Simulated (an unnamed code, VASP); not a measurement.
Two plane-wave programs on As

File INCAR:

```
SYSTEM = As
PREC = Accurate ; ENCUT = 510
EDIFF = 1E-6 ; ISMEAR = -1
SIGMA = 0.05 ; LREAL = .False.
LASPH = .True. ; NELM = 120
ALGO = Normal ; ISIF = 2
LWAVE = .False. ; LCHARG = .False.
GGA = PS ; NBANDS = 38
GGA_COMPAT = .False.
```

File KPOINTS:

```
Automatic mesh
0
Gamma
  8 8 6
  0 0 0
```

File POSCAR:

```
As
1.0
    1.8003348143     -5.4256665635      0.0000000000
    1.8003348143      5.4256665635      0.0000000000
    0.0000000000      0.0000000000      4.4095871889
As
4
Direct
    0.3900000000      0.6100000000      0.5600000000
    0.8900000000      0.1100000000      0.9400000000
    0.6100000000      0.3900000000      0.4400000000
    0.1100000000      0.8900000000      0.0600000000
```

The input input.yaml:

```yaml
crystal:
  lattice:
    - [1.8003348143, -5.4256665635, 0.0]
    - [1.8003348143, 5.4256665635, 0.0]
    - [0.0, 0.0, 4.4095871889]
  atoms:
    - { symbol: As, position: [0.39, 0.61, 0.56] }
    - { symbol: As, position: [0.89, 0.11, 0.94] }
    - { symbol: As, position: [0.61, 0.39, 0.44] }
    - { symbol: As, position: [0.11, 0.89, 0.06] }
hamiltonian:
  xc: pbesol
  pseudopotentials: { kind: paw }
kpoints:
  mp_grid: { grid: [8, 8, 6] }
scf:
  occupations: { method: fermi_dirac, width: 0.05 }
output:
  forces: true
  stress: true
  eigenvalues: true
```

Alike in both runs: task single point; functional PBEsol; k mesh 8 × 8 × 6; occupations fermi-dirac, width 0.05 eV; no spin polarisation.

|  | VASP | unnamed code |
| --- | --- | --- |
| version | VASP 6.6.1 | unnamed code |
| potentials or method | VASP PAW PBE potentials, release 64 (As_d) | unnamed-code PAW |
| plane-wave cutoff (eV) | 510 | 420 |
| valence electrons in the cell | 60 | 60 |

|  | VASP | unnamed code | unnamed code less VASP |
| --- | --- | --- | --- |
| gap on the k mesh at the Fermi level (eV) | none | none | - |
| pressure (GPa) | 2.9 | 2.8 | -0.06 |
| traceless stress, the component that is largest in VASP (GPa) | -1.10 | -1.11 | -0.011 |
| rms of the force components (eV/Å) | 0.203 | 0.198 | -0.0045 |

VASP's potentials were made for PBE, not for PBEsol. Atom by atom the forces differ by 0.005 eV/Å (rms over components). A gap of «none» marks a metal or a gap that the smearing closes. With one functional, cell and mesh, what is left measures potentials, basis and numerics.

How long it took:

- unnamed code: 4.2 s of wall time on 2 threads of an Intel Xeon Platinum 8488C (Sapphire Rapids), started by `dft run input.yaml --threads 2 --pin off --max-ram 5632MiB --backend cpu --events-out ev --progress --plain --runs-dir out`.

Each time is that of a single run on a host shared with other jobs, which can slow it. A run may also have computed things that aren't shown. The unnamed code was a development build.
